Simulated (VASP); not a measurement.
Here is a VASP 6.6.1 calculation.

Contents of INCAR:

```
SYSTEM = LaN
PREC     = Accurate       ! precision mode
ENCUT    = 600            ! plane-wave cutoff, eV
EDIFF    = 1E-6           ! SCF threshold, eV
ISMEAR   = -1             ! smearing method
SIGMA    = 0.02           ! smearing width, eV
LREAL    = .False.        ! projectors in reciprocal space
LASPH    = .True.         ! aspherical terms in the spheres
NELM     = 200            ! most SCF steps
ALGO     = Normal         ! electronic algorithm
ISIF     = 2              ! what is computed and relaxed
LWAVE    = .False.        ! write WAVECAR
LCHARG   = .False.        ! write CHGCAR
GGA      = CA             ! functional
NBANDS   = 15             ! bands
GGA_COMPAT= .False.      
LMAXMIX  = 6              ! l up to which the mixer works
```

The input KPOINTS:

```
Automatic mesh
0
Gamma
  8 8 8
  0 0 0
```

Contents of POSCAR:

```
LaN
1.0
    3.1661152828      0.0000000000      0.0000000000
    0.0000000000      3.1661152828      0.0000000000
    0.0000000000      0.0000000000      3.1661152828
La N
1 1
Direct
    0.0000000000      0.0000000000      0.0000000000
    0.5000000000      0.5000000000      0.5000000000
```

Potentials or basis: VASP PAW LDA potentials, release 64 (La, N).

Run with:

```console
$ cat potpaw_LDA.64/La/POTCAR potpaw_LDA.64/N/POTCAR > POTCAR
$ mpirun -np 1 vasp_std > vasp.out
```

(1) What does it give for the band gap on the k mesh?

(2) What does it give for the pressure?

Results:

(1) zero (band 8 reaches 10.01 eV, above the bottom of band 9 at 9.65 eV).

(2) -8.4 GPa.

Caveat: spin-orbit coupling is left out, which moves the levels of the heavy elements.

Run time: the LDA single point behind this (2 atoms in its input) took 16 s on one MPI rank of Intel Xeon 6975P-C (Granite Rapids). The host was shared with other jobs, which can slow a run.
